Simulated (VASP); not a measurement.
# TiSi2 (Fddd) in VASP: single point with PBE

Aim: the single point of TiSi2 with PBE.

Program: VASP 6.6.1. These are calculated values, not measurements. Logs are shortened: lines on timing, memory, paths and dates and some standing lists are left out, and cuts for length are marked.

## Step 1: The cell of the first run

The structure is orthorhombic, space group Fddd (No. 70). The conventional cell has a = 4.773 Å, b = 8.236 Å, c = 8.779 Å, α = 90.00°, β = 90.00°, γ = 90.00°. Within 3.4 Å of Ti (site symmetry 222) lie 10 Si at 2.60 to 2.78 Å and 4 Ti at 3.24 Å. Si (site symmetry 2) has 9 Si at 2.57 to 3.24 Å and 5 Ti at 2.60 to 2.78 Å within 3.4 Å.

## Step 2: Single point, PBE (z stretched by +3 %, then relaxed in part)

INCAR reads:

```
SYSTEM = TiSi2
  PREC = Accurate
  ENCUT = 520
  EDIFF = 1E-6
  ISMEAR = -1
  SIGMA = 0.05
  LREAL = .False.
  LASPH = .True.
  NELM = 100
  ALGO = Normal
  ISIF = 2
  LWAVE = .False.
  LCHARG = .True.
  GGA = PE
  LELF = .True.
  LVHAR = .True.
  NBANDS = 29
```

KPOINTS reads:

```
Automatic mesh
0
Gamma
  13 13 13
  0 0 0
```

POSCAR reads:

```
TiSi2
1.0
    0.0000000000      4.1180000000      4.3893450000
    2.3865000000      0.0000000000      4.3893450000
    2.3865000000      4.1180000000      0.0000000000
Ti Si
2 4
Direct
    0.7500000000      0.7500000000      0.7500000000
    0.5000000000      0.5000000000      0.5000000000
    0.0880915293      0.4119084707      0.0880915293
    0.4119084707      0.0880915293      0.4119084707
    0.1619084707      0.8380915293      0.1619084707
    0.8380915293      0.1619084707      0.8380915293
```

Potentials or basis: VASP PAW PBE potentials, release 64 (Ti_sv, Si).

On the command line:

```
> cat potpaw_PBE.64/Ti_sv/POTCAR potpaw_PBE.64/Si/POTCAR > POTCAR
> mpirun -np 1 vasp_std > vasp.out
```

OUTCAR:

```text
SYSTEM = TiSi2
   PREC = Accurate
   ENCUT = 520
   EDIFF = 1E-6
   ISMEAR = -1
   LREAL = .False.
   LASPH = .True.
   NELM = 100
   ISIF = 2
   GGA = PE

 ion  position               nearest neighbor table
   1  0.750  0.750  0.750-   6 2.60   5 2.60   6 2.60   5 2.60   4 2.73   4 2.73   3 2.73   3 2.73
                             3 2.78   4 2.78
   2  0.500  0.500  0.500-   3 2.60   4 2.60   3 2.60   4 2.60   5 2.73   5 2.73   6 2.73   6 2.73
                             5 2.78   6 2.78
   3  0.088  0.412  0.088-   5 2.57   5 2.57   2 2.60   2 2.60   4 2.67   1 2.73   1 2.73   1 2.78
                             4 2.79   4 2.79
   4  0.412  0.088  0.412-   6 2.57   6 2.57   2 2.60   2 2.60   3 2.67   1 2.73   1 2.73   1 2.78
                             3 2.79   3 2.79
   5  0.162  0.838  0.162-   3 2.57   3 2.57   1 2.60   1 2.60   6 2.67   2 2.73   2 2.73   2 2.78
                             6 2.79   6 2.79
   6  0.838  0.162  0.838-   4 2.57   4 2.57   1 2.60   1 2.60   5 2.67   2 2.73   2 2.73   2 2.78
                             5 2.79   5 2.79

  LATTYP: Found a face centered orthorhombic cell.
 ALAT       =     4.7730000000
 B/A-ratio  =     1.7255394930
 C/A-ratio  =     1.8392394720

  Lattice vectors:

 A1 = (   0.0000000000,   4.1180000000,   4.3893450000)
 A2 = (   2.3865000000,   0.0000000000,   4.3893450000)
 A3 = (   2.3865000000,   4.1180000000,   0.0000000000)

Analysis of symmetry for initial positions (statically):
=====================================================================
 Subroutine PRICEL returns:
 Original cell was already a primitive cell.

 Routine SETGRP: Setting up the symmetry group for a
 face centered orthorhombic supercell.

 Subroutine GETGRP returns: Found  8 space group operations
 (whereof  4 operations were pure point group operations)
 out of a pool of  8 trial point group operations.

The static configuration has the point symmetry D_2 .
 The point group associated with its full space group is D_2h.

Analysis of symmetry for dynamics (positions and initial velocities):
=====================================================================
 Subroutine PRICEL returns:
 Original cell was already a primitive cell.

 Routine SETGRP: Setting up the symmetry group for a
 face centered orthorhombic supercell.

 Subroutine GETGRP returns: Found  8 space group operations
 (whereof  4 operations were pure point group operations)
 out of a pool of  8 trial point group operations.

The dynamic configuration has the point symmetry D_2 .
 The point group associated with its full space group is D_2h.

 Subroutine INISYM returns: Found  8 space group operations
 (whereof  4 operations are pure point group operations),
 and found     1 'primitive' translations

----------------------------------------------------------------------------------------

                                     Primitive cell

  volume of cell :      86.2735

  direct lattice vectors                    reciprocal lattice vectors
     0.000000000  4.118000000  4.389345000    -0.209511837  0.121418164  0.113912212
     2.386500000  0.000000000  4.389345000     0.209511837 -0.121418164  0.113912212
     2.386500000  4.118000000  0.000000000     0.209511837  0.121418164 -0.113912212

  length of vectors
     6.018660443  4.996171712  4.759548954     0.267607124  0.267607124  0.267607124

  position of ions in fractional coordinates (direct lattice)
     0.750000000  0.750000000  0.750000000
     0.500000000  0.500000000  0.500000000
     0.088091529  0.411908471  0.088091529
     0.411908471  0.088091529  0.411908471
     0.161908471  0.838091529  0.161908471
     0.838091529  0.161908471  0.838091529

  ion indices of the primitive-cell ions
   primitive index   ion index
                 1           1
                 2           2
                 3           3
                 4           4
                 5           5
                 6           6

----------------------------------------------------------------------------------------

 KPOINTS: Automatic mesh

Automatic generation of k-mesh.
 Grid dimensions read from file:
 generate k-points for:   13   13   13

 Generating k-lattice:

  Cartesian coordinates                     Fractional coordinates (reciprocal lattice)
    -0.016116295  0.009339859  0.008762478     0.076923077  0.000000000  0.000000000
     0.016116295 -0.009339859  0.008762478     0.000000000  0.076923077  0.000000000
     0.016116295  0.009339859 -0.008762478    -0.000000000 -0.000000000  0.076923077

  Length of vectors
     0.020585163  0.020585163  0.020585163

  Shift w.r.t. Gamma in fractional coordinates (k-lattice)
     0.000000000  0.000000000  0.000000000

 Subroutine IBZKPT returns following result:
 ===========================================

 Found    343 irreducible k-points:

 Following reciprocal coordinates:
            Coordinates               Weight
  0.000000  0.000000  0.000000      1.000000
  0.076923 -0.000000  0.000000      8.000000
  0.153846  0.000000  0.000000      8.000000
  0.230769  0.000000  0.000000      8.000000
  0.307692  0.000000  0.000000      8.000000
  0.384615 -0.000000  0.000000      8.000000
[... 16 lines left out ...]
  0.384615  0.153846  0.000000      8.000000
  0.461538  0.153846 -0.000000      8.000000
 [... further k-points ...]
   k-points           NKPTS =    343   k-points in BZ     NKDIM =    343   number of bands    NBANDS=     29
   number of dos      NEDOS =    301   number of ions     NIONS =      6
   total plane-waves  NPLWV =  69120
   dimension x,y,z NGX =    48 NGY =   40 NGZ =   36
   dimension x,y,z NGXF=    96 NGYF=   80 NGZF=   72
   ions per type =               2   4
   NGX,Y,Z   is equivalent  to a cutoff of  13.26, 13.31, 12.57 a.u.
   NGXF,Y,Z  is equivalent  to a cutoff of  26.52, 26.62, 25.15 a.u.
 SYSTEM =  TiSi2
   PREC   = accura    normal or accurate (medium, high low for compatibility)
   ISTART =      0    job   : 0-new  1-cont  2-samecut
   ICHARG =      2    charge: 1-file 2-atom 10-const
   ISPIN  =      1    spin polarized calculation?
   LNONCOLLINEAR =      F non collinear calculations
   LSORBIT =      F    spin-orbit coupling
   LASPH  =      T    aspherical Exc in radial PAW
   ENCUT  =  520.0 eV  38.22 Ry    6.18 a.u.  11.19  9.29  8.85*2*pi/ulx,y,z
   NELM   =    100;   NELMIN=  2; NELMDL= -5     # of ELM steps
   EDIFF  = 0.1E-05   stopping-criterion for ELM
   LREAL  =      F    real-space projection
   EDIFFG = 0.1E-04   stopping-criterion for IOM
   NSW    =      0    number of steps for IOM
   IBRION =     -1    ionic relax: 0-MD 1-quasi-New 2-CG
   NFREE  =      0    steps in history (QN), initial steepest desc. (CG)
   ISIF   =      2    stress and relaxation
   ISYM   =      2    0-nonsym 1-usesym 2-fastsym
   POTIM  = 0.5000    time-step for ionic-motion
   TEBEG  =    0.0;   TEEND  =   0.0 temperature during run
   PSTRESS=    0.0 pullay stress
   NELECT =      40.0000    total number of electrons
   NUPDOWN=      -1.0000    fix difference up-down
   EMIN   =  10.00;   EMAX   =-10.00  energy-range for DOS
   EFERMI =   0.00;   METHOD = LEGACY
   ISMEAR =    -1;   SIGMA  =   0.05  broadening in eV -4-tet -1-fermi 0-gaus
   EFERMI_NEDOS =   21; number of points for ismear=-14 and -15
   IALGO  =     38    algorithm
   IMIX   =      4    mixing-type and parameters
     AMIX     =   0.40;   BMIX     =  1.00
     AMIX_MAG =   1.60;   BMIX_MAG =  1.00
  volume/ion in A,a.u.               =      14.38        97.03
  Fermi-wavevector in a.u.,A,eV,Ry     =   1.267075  2.394425 21.843869  1.605479
  Thomas-Fermi vector in A             =   2.400242
   LORBIT       =      0    0 simple, 1 ext, 2 COOP (PROOUT), +10 PAW based schemes
   GGA     = PE    functional components
   LHFCALC =     F    Hartree Fock is set to
   AEXX    =    0.0000 exact exchange contribution
   IVDW    =     0    specifies the selected vdW correction
   LEPSILON=     F    determine dielectric tensor
   LRPA    =     F    only Hartree local field effects (RPA)
 non-spin polarized calculation
  energy-cutoff  :      520.00
  volume of cell :       86.27
 maximum number of plane-waves:      2339
 NGX is ok and might be reduce to    48

 number of electron      40.0000003 magnetization

 Free energy of the ion-electron system (eV)
  ---------------------------------------------------
  ext. energy  EPLUGINS =         0.00000000
  ---------------------------------------------------
  free energy    TOTEN  =       -40.65311826 eV

  energy without entropy =      -40.63374721  energy(sigma->0) =      -40.64343273

 E-fermi :   9.8587     XC(G=0): -11.6148

 val. band max:        9.8576199681   @ k =  -0.3077   0.3077   0.3077
 cond. band min:       9.8616054092   @ k =  -0.1538   0.1538   0.3077
 fundamental gap:      0.0039854411
 Fermi energy:         9.8587210432

 k-point     1 :       0.0000    0.0000    0.0000
  band No.  band energies     occupation
      1     -46.5064      2.00000
      2     -46.4826      2.00000
      3     -22.8854      2.00000
      4     -22.8552      2.00000
      5     -22.7739      2.00000
      6     -22.7714      2.00000
[... 21 lines left out ...]
     28      13.4579      0.00000
     29      13.5320      0.00000

 k-point     2 :       0.0769   -0.0000    0.0000
  band No.  band energies     occupation
      1     -46.5062      2.00000
      2     -46.4828      2.00000
      3     -22.8849      2.00000
      4     -22.8552      2.00000
      5     -22.7787      2.00000
      6     -22.7685      2.00000
[... 21 lines left out ...]
     28      13.3465      0.00000
     29      13.6172      0.00000

 k-point     3 :       0.1538    0.0000    0.0000
  band No.  band energies     occupation
      1     -46.5054      2.00000
      2     -46.4836      2.00000
      3     -22.8837      2.00000
      4     -22.8548      2.00000
      5     -22.7864      2.00000
      6     -22.7658      2.00000
[... 21 lines left out ...]
     28      13.6338      0.00000
     29      13.7445      0.00000

 k-point     4 :       0.2308    0.0000    0.0000
  band No.  band energies     occupation
      1     -46.5042      2.00000
      2     -46.4847      2.00000
      3     -22.8826      2.00000
      4     -22.8535      2.00000
      5     -22.7956      2.00000
      6     -22.7636      2.00000
[... 21 lines left out ...]
     28      13.8231      0.00000
     29      13.9457      0.00000

 k-point     5 :       0.3077    0.0000    0.0000
  band No.  band energies     occupation
      1     -46.5027      2.00000
      2     -46.4861      2.00000
      3     -22.8820      2.00000
      4     -22.8508      2.00000
      5     -22.8055      2.00000
      6     -22.7622      2.00000
[... 21 lines left out ...]
     28      13.8470      0.00000
     29      14.2423      0.00000
[... 510 lines left out ...]
     28      13.5584      0.00000
     29      13.9906      0.00000

 k-point    22 :       0.3077    0.1538    0.0000
  band No.  band energies     occupation
      1     -46.5029      2.00000
      2     -46.4860      2.00000
      3     -22.8752      2.00000
      4     -22.8476      2.00000
      5     -22.8055      2.00000
      6     -22.7784      2.00000
[... 21 lines left out ...]
     28      13.7641      0.00000
     29      14.0928      0.00000

 k-point    23 :       0.3846    0.1538    0.0000
  band No.  band energies     occupation
      1     -46.5014      2.00000
      2     -46.4874      2.00000
      3     -22.8753      2.00000
      4     -22.8426      2.00000
      5     -22.8163      2.00000
      6     -22.7770      2.00000
[... 21 lines left out ...]
     28      13.9228      0.00000
     29      14.0727      0.00000

 k-point    24 :       0.4615    0.1538   -0.0000
  band No.  band energies     occupation
      1     -46.5001      2.00000
      2     -46.4887      2.00000
      3     -22.8763      2.00000
      4     -22.8392      2.00000
      5     -22.8236      2.00000
      6     -22.7757      2.00000
[... 21 lines left out ...]
     28      13.7484      0.00000
     29      14.0339      0.00000

 [... further k-points ...]

------------------------ aborting loop because EDIFF is reached ----------------------------------------

  FORCE on cell =-STRESS in cart. coord.  units (eV):
  Direction    XX          YY          ZZ          XY          YZ          ZX
  --------------------------------------------------------------------------------------
  -------------------------------------------------------------------------------------
  Total        0.1820296      0.3877831     -4.5113428      0.0000000      0.0000000      0.0000000
  in kB        3.3804542      7.2014835    -83.7797226      0.0000000      0.0000000      0.0000000
  external PRESSURE =     -24.3992616 kB  Pullay stress =       0.0000000 kB

 VOLUME and BASIS-vectors are now :
 -----------------------------------------------------------------------------
  energy-cutoff  :      520.00
  volume of cell :       86.27
      direct lattice vectors                 reciprocal lattice vectors
     0.000000000  4.118000000  4.389345000    -0.209511837  0.121418164  0.113912212
     2.386500000  0.000000000  4.389345000     0.209511837 -0.121418164  0.113912212
     2.386500000  4.118000000  0.000000000     0.209511837  0.121418164 -0.113912212

 POSITION                                       TOTAL-FORCE (eV/Angst)
 -----------------------------------------------------------------------------------
      3.57975      6.17700      6.58402        -0.000000      0.000000      0.000000
      2.38650      4.11800      4.38934         0.000000      0.000000     -0.000000
      1.19325      0.72552      2.19467        -0.000000      0.000041     -0.000000
      1.19325      3.39248      2.19467        -0.000000     -0.000041     -0.000000
      2.38650      1.33348      4.38934         0.000000     -0.000041     -0.000000
      2.38650      6.90252      4.38934         0.000000      0.000041     -0.000000
 -----------------------------------------------------------------------------------
    total drift:                               -0.000000     -0.000000     -0.000000

  FREE ENERGIE OF THE ION-ELECTRON SYSTEM (eV)
  ---------------------------------------------------
  free  energy   TOTEN  =       -40.6531182557 eV

  energy  without entropy=      -40.6337472076  energy(sigma->0) =      -40.64343273
```

Wall time 8.1 min (1 thread of AMD EPYC 9R45 (Zen 5), shared host); peak memory 0.73 GiB.

Results:

| Quantity | Value |
| --- | --- |
| Free energy | -40.6531 eV |
| Pressure | -2.4 GPa |
| Band gap on the k mesh | zero (bands 20 and 21 overlap by 1.75 eV) |

Levels at points of the mesh, in eV from the Fermi level:
```csv
k point,band 17,band 18,band 19,band 20,band 21,band 22,band 23,band 24
"(0.00, 0.00, 0.00)",-2.33,-1.91,-1.64,-1.21,-0.89,1.93,3.03,3.09
```

Caveat: the cell differs from its parent crystal (z stretched by +3 %, then relaxed in part); the stress differs along the axes, from -8 to 1 GPa.
